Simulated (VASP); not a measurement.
Here is a VASP 6.6.1 calculation.

INCAR

```
PREC = Accurate ; ENCUT = 520
EDIFF = 1E-7 ; ISMEAR = 0
SIGMA = 0.01 ; LREAL = F
LASPH = T ; NELM = 120
ALGO = Normal ; ISIF = 2
LWAVE = F ; LCHARG = F
GGA = PE ; IBRION = 2
NSW = 100 ; EDIFFG = -0.03
ISYM = 0 ; GGA_COMPAT = F
NELMIN = 4
```

Contents of KPOINTS:

```
Automatic mesh
0
Gamma
  6 6 6
  0.5 0.5 0.5
```

Contents of POSCAR:

```
C
1.0
    0.0000000000      1.7858109333      1.7858109333
    1.7858109333      0.0000000000      1.7858109333
    1.7858109333      1.7858109333      0.0000000000
C
2
Direct
    0.0000000000      0.0000000000      0.0000000000
    0.2500000000      0.2500000000      0.2500000000
```

Potentials or basis: VASP PAW PBE potentials, release 64 (C).

The run is started by

```console
$ cat potpaw_PBE.64/C/POTCAR > POTCAR
$ mpirun -np 1 vasp_std > vasp.out
```

Task: What does it give for the band gap on the k mesh?

Result: 4.92 eV (least direct gap 6.32 eV).

Final structure:
```yaml
crystal:
  lattice:
    - [0.00000, 1.78581, 1.78581]
    - [1.78581, 0.00000, 1.78581]
    - [1.78581, 1.78581, 0.00000]
  atoms:
    - { symbol: C, position: [0.00000, 0.00000, 0.00000] }
    - { symbol: C, position: [0.25000, 0.25000, 0.25000] }
```

Caveat: the relaxation stopped at its first step, so nothing moved; a shifted mesh leaves out Γ, where band edges can lie. A k mesh can miss the band edges.

The PBE relaxation behind this (2 atoms in its input) took 27 s of wall time on one MPI rank of Intel Xeon (Emerald Rapids). The host was shared, so the time is rough.
